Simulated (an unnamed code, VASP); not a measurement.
One calculation of GaP, two programs

File INCAR:

```
PREC = Accurate
ENCUT = 500
EDIFF = 1E-6
ISMEAR = 0
SIGMA = 0.05
LREAL = False
LASPH = True
NELM = 200
ALGO = Normal
ISIF = 2
LWAVE = False
LCHARG = True
LNONCOLLINEAR = True
MAGMOM = 0 0 0 0 0 0
LORBIT = 11
LSORBIT = True
GGA_COMPAT = False
LORBMOM = True
GGA = PS
LVHAR = True
NBANDS = 30
```

File KPOINTS:

```
Automatic mesh
0
Gamma
  8 8 8
```

File POSCAR:

```
GaP
1.0
    0.0000000000      2.7192251048      2.7192251048
    2.7192251048      0.0000000000      2.7192251048
    2.7192251048      2.7192251048      0.0000000000
Ga P
1 1
Direct
    0.0000000000      0.0000000000      0.0000000000
    0.7500000000      0.7500000000      0.7500000000
```

Input for the unnamed code:

```yaml
crystal:
  lattice:
    - [0.0, 2.7192251048, 2.7192251048]
    - [2.7192251048, 0.0, 2.7192251048]
    - [2.7192251048, 2.7192251048, 0.0]
  atoms:
    - { symbol: Ga, position: [0.0, 0.0, 0.0] }
    - { symbol: P, position: [0.75, 0.75, 0.75] }
basis:
  ecutwfc: 420
kpoints:
  mp_grid: { grid: [8, 8, 8] }
hamiltonian:
  xc: pbesol
  pseudopotentials: { kind: paw_fr }
scf:
  occupations: { method: gaussian, width: 0.05 }
output:
  forces: true
  eigenvalues: true
  stress: true
magnetization:
  noncollinear: true
  spin_orbit: true
```

Alike in both runs: task single point; functional PBEsol; k mesh 8 × 8 × 8; occupations gaussian, width 0.05 eV; non-collinear spin, spin-orbit coupling.

|  | VASP | unnamed code |
| --- | --- | --- |
| version | VASP 6.6.1 | unnamed code |
| potentials or method | VASP PAW PBE potentials, release 64 (Ga_d, P) | scalar-relativistic, plane waves, PAW |
| plane-wave cutoff (eV) | 500 | 420 |
| valence electrons in the cell | 18 | 18 |

|  | VASP | unnamed code | unnamed code less VASP |
| --- | --- | --- | --- |
| pressure (GPa) | -0.2 | 0.0 | +0.18 |

VASP's potentials were made for PBE, not for PBEsol.

Cost of the runs:

- unnamed code: 7.8 s of wall time on 1 thread of an Arm Neoverse V1, started by `dft run input.yaml --threads 1 --pin off --max-ram 2560MiB --backend cpu --events-out ev --progress --plain --runs-dir out`.

Each time is that of a single run on a host shared with other jobs, which can slow it. A run may also have computed things that aren't shown. The unnamed code was a development build.
